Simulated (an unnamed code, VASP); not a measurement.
# W: VASP beside the unnamed code

The input INCAR:

```
SYSTEM = W
  PREC = Accurate
  ENCUT = 520
  EDIFF = 1E-6
  ISMEAR = 0
  SIGMA = 0.15
  LREAL = .False.
  LASPH = .True.
  NELM = 80
  ALGO = Fast
  ISIF = 2
  LWAVE = .False.
  LCHARG = .False.
  GGA = PE
  NBANDS = 21
```

File KPOINTS:

```
Automatic mesh
0
Gamma
  22 22 14
  0 0 0
```

Contents of POSCAR:

```
W
1.0
   -1.5917793224      1.5917793224      1.5917793224
    1.5917793224     -1.5917793224      1.5917793224
    3.1835586449      3.1835586449      0.0000000000
W
2
Direct
    0.0471170840      0.0471170840      0.0000000000
    0.4528829160      0.4528829160      0.5000000000
```

Input for the unnamed code:

```yaml
crystal:
  lattice:
    - [-1.5917793224, 1.5917793224, 1.5917793224]
    - [1.5917793224, -1.5917793224, 1.5917793224]
    - [3.1835586449, 3.1835586449, 0.0]
  atoms:
    - { symbol: W, position: [0.047117084, 0.047117084, 0.0] }
    - { symbol: W, position: [0.452882916, 0.452882916, 0.5] }
basis:
  ecutwfc: 420
kpoints:
  mp_grid: { grid: [22, 22, 14] }
hamiltonian:
  xc: pbe
scf:
  occupations: { method: gaussian, width: 0.15 }
output:
  forces: true
  stress: true
  eigenvalues: true
```

Change from the starting cell: mode 4 (124.6 1/cm) frozen in, largest displacement -0.150 Å.

Alike in both runs: task single point; functional PBE; k mesh 22 × 22 × 14; occupations gaussian, width 0.15 eV; no spin polarisation.

|  | VASP | unnamed code |
| --- | --- | --- |
| version | VASP 6.6.1 | unnamed code |
| potentials or method | VASP PAW PBE potentials, release 64 (W_sv) | scalar-relativistic, plane waves, PAW |
| plane-wave cutoff (eV) | 520 | 420 |
| valence electrons in the cell | 28 | 28 |

|  | VASP | unnamed code | unnamed code less VASP |
| --- | --- | --- | --- |
| gap on the k mesh at the Fermi level (eV) | none | none | - |
| pressure (GPa) | 5.5 | 4.9 | -0.60 |
| traceless stress, the component that is largest in VASP (GPa) | 5.04 | 4.93 | -0.108 |
| rms of the force components (eV/Å) | 1.200 | 1.188 | -0.0126 |

Atom by atom the forces differ by 0.013 eV/Å (rms over components). A gap of «none» marks a metal or a gap that the smearing closes.

Neither program's run includes spin-orbit coupling.

Time and hardware:

|  | VASP | unnamed code |
| --- | --- | --- |
| wall time | not given | 10 s |
| run on | 1 core | 2 threads |
| processor | Intel Xeon 8259CL | AMD EPYC 7R43 (Zen 3) |
| launch command | `mpirun -np 1 vasp_std > vasp.out` | `dft run input.yaml --threads 2 --pin off --max-ram 5120MiB --backend cpu --events-out ev --progress --plain --runs-dir out` |

Each time is that of a single run on a shared host, so it is rough. A run may also have computed things that aren't shown. The unnamed code was a development build.
